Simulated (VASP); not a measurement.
# Sc3Te (Pm-3n) in VASP: single point with PBE

Aim: the single point of Sc3Te with PBE.

Everything below comes from runs of VASP 6.6.1. Logs are shortened: lines on timing, memory, paths and dates and some standing lists are left out, and cuts for length are marked.

### 1 The cell of the first run

It takes space group Pm-3n (No. 223, cubic). The conventional cell has a = 5.719 Å, b = 5.719 Å, c = 5.719 Å, α = 90.00°, β = 90.00°, γ = 90.00°. Within 3.8 Å of Sc (site symmetry -4m2) lie 10 Sc at 2.86 to 3.50 Å and 4 Te at 3.20 Å. Within 4.2 Å of Te (site symmetry m-3) lie 12 Sc at 3.20 Å.

### 2 Single point, PBE

Contents of INCAR:

```
PREC = Accurate ; ENCUT = 500
EDIFF = 1E-6 ; ISMEAR = 0
SIGMA = 0.025 ; LREAL = False
LASPH = True ; NELM = 120
ALGO = Normal ; ISIF = 2
LWAVE = False ; LCHARG = True
GGA = PE ; LELF = True
LVHAR = True ; NBANDS = 49
GGA_COMPAT = False
```

Contents of KPOINTS:

```
regular mesh
0
Gamma
  3 3 3
```

Contents of POSCAR:

```
Sc3Te
1.0
    5.7188600000      0.0000000000      0.0000000000
    0.0000000000      5.7188600000      0.0000000000
    0.0000000000      0.0000000000      5.7188600000
Sc Te
6 2
Direct
    0.2500000000      0.0000000000      0.5000000000
    0.5000000000      0.7500000000      0.0000000000
    0.7500000000      0.0000000000      0.5000000000
    0.5000000000      0.2500000000      0.0000000000
    0.0000000000      0.5000000000      0.7500000000
    0.0000000000      0.5000000000      0.2500000000
    0.0000000000      0.0000000000      0.0000000000
    0.5000000000      0.5000000000      0.5000000000
```

Potentials or basis: VASP PAW PBE potentials, release 64 (Sc_sv, Te).

Run with:

```bash
$ cat potpaw_PBE.64/Sc_sv/POTCAR potpaw_PBE.64/Te/POTCAR > POTCAR
$ mpirun -np 1 vasp_std > vasp.out
```

OUTCAR:

```text
PREC = Accurate
   ENCUT = 500
   EDIFF = 1E-6
   ISMEAR = 0
   LREAL = False
   LASPH = True
   NELM = 120
   ISIF = 2
   GGA = PE

 ion  position               nearest neighbor table
   1  0.250  0.000  0.500-   3 2.86   3 2.86   8 3.20   7 3.20   8 3.20   7 3.20
   2  0.500  0.750  0.000-   4 2.86   4 2.86   8 3.20   8 3.20   7 3.20   7 3.20
   3  0.750  0.000  0.500-   1 2.86   1 2.86   8 3.20   7 3.20   8 3.20   7 3.20
   4  0.500  0.250  0.000-   2 2.86   2 2.86   8 3.20   8 3.20   7 3.20   7 3.20
   5  0.000  0.500  0.750-   6 2.86   6 2.86   8 3.20   7 3.20   7 3.20   8 3.20
   6  0.000  0.500  0.250-   5 2.86   5 2.86   8 3.20   7 3.20   7 3.20   8 3.20
   7  0.000  0.000  0.000-   1 3.20   2 3.20   3 3.20   4 3.20   5 3.20   6 3.20   1 3.20   3 3.20
                             5 3.20   6 3.20   2 3.20   4 3.20
   8  0.500  0.500  0.500-   1 3.20   2 3.20   3 3.20   4 3.20   5 3.20   6 3.20   2 3.20   4 3.20
                             1 3.20   3 3.20   5 3.20   6 3.20

  LATTYP: Found a simple cubic cell.
 ALAT       =     5.7188600000

  Lattice vectors:

 A1 = (   5.7188600000,   0.0000000000,   0.0000000000)
 A2 = (   0.0000000000,   5.7188600000,   0.0000000000)
 A3 = (   0.0000000000,   0.0000000000,   5.7188600000)

Analysis of symmetry for initial positions (statically):
=====================================================================
 Subroutine PRICEL returns:
 Original cell was already a primitive cell.

 Routine SETGRP: Setting up the symmetry group for a
 simple cubic supercell.

 Subroutine GETGRP returns: Found 48 space group operations
 (whereof 24 operations were pure point group operations)
 out of a pool of 48 trial point group operations.

The static configuration has the point symmetry T_h .
 The point group associated with its full space group is O_h .

Analysis of symmetry for dynamics (positions and initial velocities):
=====================================================================
 Subroutine PRICEL returns:
 Original cell was already a primitive cell.

 Routine SETGRP: Setting up the symmetry group for a
 simple cubic supercell.

 Subroutine GETGRP returns: Found 48 space group operations
 (whereof 24 operations were pure point group operations)
 out of a pool of 48 trial point group operations.

The dynamic configuration has the point symmetry T_h .
 The point group associated with its full space group is O_h .

 Subroutine INISYM returns: Found 48 space group operations
 (whereof 24 operations are pure point group operations),
 and found     1 'primitive' translations

----------------------------------------------------------------------------------------

                                     Primitive cell

  volume of cell :     187.0374

  direct lattice vectors                    reciprocal lattice vectors
     5.718860000  0.000000000  0.000000000     0.174860025  0.000000000  0.000000000
     0.000000000  5.718860000  0.000000000     0.000000000  0.174860025  0.000000000
     0.000000000  0.000000000  5.718860000     0.000000000  0.000000000  0.174860025

  length of vectors
     5.718860000  5.718860000  5.718860000     0.174860025  0.174860025  0.174860025

  position of ions in fractional coordinates (direct lattice)
     0.250000000  0.000000000  0.500000000
     0.500000000  0.750000000  0.000000000
     0.750000000  0.000000000  0.500000000
     0.500000000  0.250000000  0.000000000
     0.000000000  0.500000000  0.750000000
     0.000000000  0.500000000  0.250000000
     0.000000000  0.000000000  0.000000000
     0.500000000  0.500000000  0.500000000

  ion indices of the primitive-cell ions
   primitive index   ion index
                 1           1
                 2           2
                 3           3
                 4           4
                 5           5
                 6           6
                 7           7
                 8           8

----------------------------------------------------------------------------------------

 KPOINTS: regular mesh

Automatic generation of k-mesh.
 Grid dimensions read from file:
 generate k-points for:    3    3    3

 Generating k-lattice:

  Cartesian coordinates                     Fractional coordinates (reciprocal lattice)
     0.058286675  0.000000000  0.000000000     0.333333333  0.000000000  0.000000000
     0.000000000  0.058286675  0.000000000     0.000000000  0.333333333  0.000000000
     0.000000000  0.000000000  0.058286675     0.000000000  0.000000000  0.333333333

  Length of vectors
     0.058286675  0.058286675  0.058286675

  Shift w.r.t. Gamma in fractional coordinates (k-lattice)
     0.000000000  0.000000000  0.000000000

 Subroutine IBZKPT returns following result:
 ===========================================

 Found      4 irreducible k-points:

 Following reciprocal coordinates:
            Coordinates               Weight
  0.000000  0.000000  0.000000      1.000000
  0.333333  0.000000  0.000000      6.000000
  0.333333  0.333333  0.000000     12.000000
  0.333333  0.333333  0.333333      8.000000
   k-points           NKPTS =      4   k-points in BZ     NKDIM =      4   number of bands    NBANDS=     49
   number of dos      NEDOS =    301   number of ions     NIONS =      8
   total plane-waves  NPLWV =  74088
   dimension x,y,z NGX =    42 NGY =   42 NGZ =   42
   dimension x,y,z NGXF=    84 NGYF=   84 NGZF=   84
   ions per type =               6   2
   NGX,Y,Z   is equivalent  to a cutoff of  12.21, 12.21, 12.21 a.u.
   NGXF,Y,Z  is equivalent  to a cutoff of  24.42, 24.42, 24.42 a.u.
 SYSTEM =  unknown system
   PREC   = accura    normal or accurate (medium, high low for compatibility)
   ISTART =      0    job   : 0-new  1-cont  2-samecut
   ICHARG =      2    charge: 1-file 2-atom 10-const
   ISPIN  =      1    spin polarized calculation?
   LNONCOLLINEAR =      F non collinear calculations
   LSORBIT =      F    spin-orbit coupling
   LASPH  =      T    aspherical Exc in radial PAW
   ENCUT  =  500.0 eV  36.75 Ry    6.06 a.u.  10.43 10.43 10.43*2*pi/ulx,y,z
   NELM   =    120;   NELMIN=  2; NELMDL= -5     # of ELM steps
   EDIFF  = 0.1E-05   stopping-criterion for ELM
   LREAL  =      F    real-space projection
   EDIFFG = 0.1E-04   stopping-criterion for IOM
   NSW    =      0    number of steps for IOM
   IBRION =     -1    ionic relax: 0-MD 1-quasi-New 2-CG
   NFREE  =      0    steps in history (QN), initial steepest desc. (CG)
   ISIF   =      2    stress and relaxation
   ISYM   =      2    0-nonsym 1-usesym 2-fastsym
   POTIM  = 0.5000    time-step for ionic-motion
   TEBEG  =    0.0;   TEEND  =   0.0 temperature during run
   PSTRESS=    0.0 pullay stress
   NELECT =      78.0000    total number of electrons
   NUPDOWN=      -1.0000    fix difference up-down
   EMIN   =  10.00;   EMAX   =-10.00  energy-range for DOS
   EFERMI =   0.00;   METHOD = LEGACY
   ISMEAR =     0;   SIGMA  =   0.03  broadening in eV -4-tet -1-fermi 0-gaus
   EFERMI_NEDOS =   21; number of points for ismear=-14 and -15
   IALGO  =     38    algorithm
   IMIX   =      4    mixing-type and parameters
     AMIX     =   0.40;   BMIX     =  1.00
     AMIX_MAG =   1.60;   BMIX_MAG =  1.00
  volume/ion in A,a.u.               =      23.38       157.77
  Fermi-wavevector in a.u.,A,eV,Ry     =   1.223105  2.311332 20.354107  1.495985
  Thomas-Fermi vector in A             =   2.358227
   LORBIT       =      0    0 simple, 1 ext, 2 COOP (PROOUT), +10 PAW based schemes
   GGA     = PE    functional components
   LHFCALC =     F    Hartree Fock is set to
   AEXX    =    0.0000 exact exchange contribution
   IVDW    =     0    specifies the selected vdW correction
   LEPSILON=     F    determine dielectric tensor
   LRPA    =     F    only Hartree local field effects (RPA)
 non-spin polarized calculation
 Gauss-broadening in eV      SIGMA  =   0.03
  energy-cutoff  :      500.00
  volume of cell :      187.04
 maximum number of plane-waves:      4759
 NGX is ok and might be reduce to    42

 number of electron      77.9999975 magnetization

 Free energy of the ion-electron system (eV)
  ---------------------------------------------------
  ext. energy  EPLUGINS =         0.00000000
  ---------------------------------------------------
  free energy    TOTEN  =       -47.17127027 eV

  energy without entropy =      -47.16913219  energy(sigma->0) =      -47.17020123

 E-fermi :   6.1492     XC(G=0): -10.2734

 val. band max:        6.1311610097   @ k =   0.0000   0.0000   0.0000
 cond. band min:       6.1755571023   @ k =   0.3333   0.0000   0.0000
 fundamental gap:      0.0443960926
 Fermi energy:         6.1491796424

 k-point     1 :       0.0000    0.0000    0.0000
  band No.  band energies     occupation
      1     -43.5159      2.00000
      2     -43.4908      2.00000
      3     -43.4908      2.00000
      4     -43.4080      2.00000
      5     -43.4080      2.00000
      6     -43.4080      2.00000
[... 41 lines left out ...]
     48       8.4571      0.00000
     49       8.5772      0.00000

 k-point     2 :       0.3333    0.0000    0.0000
  band No.  band energies     occupation
      1     -43.5069      2.00000
      2     -43.4956      2.00000
      3     -43.4731      2.00000
      4     -43.4304      2.00000
      5     -43.4080      2.00000
      6     -43.4080      2.00000
[... 41 lines left out ...]
     48       8.2361      0.00000
     49       8.3342      0.00000

 k-point     3 :       0.3333    0.3333    0.0000
  band No.  band energies     occupation
      1     -43.5007      2.00000
      2     -43.4818      2.00000
      3     -43.4706      2.00000
      4     -43.4326      2.00000
      5     -43.4286      2.00000
      6     -43.4080      2.00000
[... 41 lines left out ...]
     48       7.8526      0.00000
     49       7.8755      0.00000

 k-point     4 :       0.3333    0.3333    0.3333
  band No.  band energies     occupation
      1     -43.4829      2.00000
      2     -43.4737      2.00000
      3     -43.4737      2.00000
      4     -43.4318      2.00000
      5     -43.4318      2.00000
      6     -43.4289      2.00000
[... 41 lines left out ...]
     48       7.3417      0.00000
     49       7.6033      0.00000

------------------------ aborting loop because EDIFF is reached ----------------------------------------

  FORCE on cell =-STRESS in cart. coord.  units (eV):
  Direction    XX          YY          ZZ          XY          YZ          ZX
  --------------------------------------------------------------------------------------
  -------------------------------------------------------------------------------------
  Total       -0.6969185     -0.6969185     -0.6969185      0.0000000      0.0000000     -0.0000000
  in kB       -5.9698606     -5.9698606     -5.9698606      0.0000000      0.0000000     -0.0000000
  external PRESSURE =      -5.9698606 kB  Pullay stress =       0.0000000 kB

 VOLUME and BASIS-vectors are now :
 -----------------------------------------------------------------------------
  energy-cutoff  :      500.00
  volume of cell :      187.04
      direct lattice vectors                 reciprocal lattice vectors
     5.718860000  0.000000000  0.000000000     0.174860025  0.000000000  0.000000000
     0.000000000  5.718860000  0.000000000     0.000000000  0.174860025  0.000000000
     0.000000000  0.000000000  5.718860000     0.000000000  0.000000000  0.174860025

 POSITION                                       TOTAL-FORCE (eV/Angst)
 -----------------------------------------------------------------------------------
      1.42972      0.00000      2.85943         0.000000      0.000000      0.000000
      2.85943      4.28915      0.00000        -0.000000      0.000000     -0.000000
      4.28915      0.00000      2.85943        -0.000000     -0.000000      0.000000
      2.85943      1.42972      0.00000         0.000000     -0.000000     -0.000000
      0.00000      2.85943      4.28915         0.000000     -0.000000      0.000000
      0.00000      2.85943      1.42972         0.000000     -0.000000     -0.000000
      0.00000      0.00000      0.00000         0.000000     -0.000000     -0.000000
      2.85943      2.85943      2.85943         0.000000     -0.000000     -0.000000
 -----------------------------------------------------------------------------------
    total drift:                                0.000000     -0.000000     -0.000000

  FREE ENERGIE OF THE ION-ELECTRON SYSTEM (eV)
  ---------------------------------------------------
  free  energy   TOTEN  =       -47.1712702668 eV

  energy  without entropy=      -47.1691321941  energy(sigma->0) =      -47.17020123
```

Wall time 82 s (1 thread of Intel Xeon (Emerald Rapids), shared host); peak memory 0.25 GiB.

What came out:

```yaml
Free_energy: -47.1713 eV
Pressure: -0.6 GPa
Band_gap_on_the_k_mesh: zero (bands 39 and 40 overlap by 0.36 eV)
```

Levels at points of the mesh, in eV from the Fermi level:
```tsv
k point	band 37	band 38	band 39	band 40	band 41	band 42
(0.00, 0.00, 0.00)	-0.91	-0.91	-0.02	-0.02	-0.02	0.03
```

Caveat: the k points lie up to 0.37 Å⁻¹ apart; spin-orbit coupling is left out, which moves the levels of the heavy elements.

The gap in the log of VASP goes by the Fermi energy; the results here count the filled bands.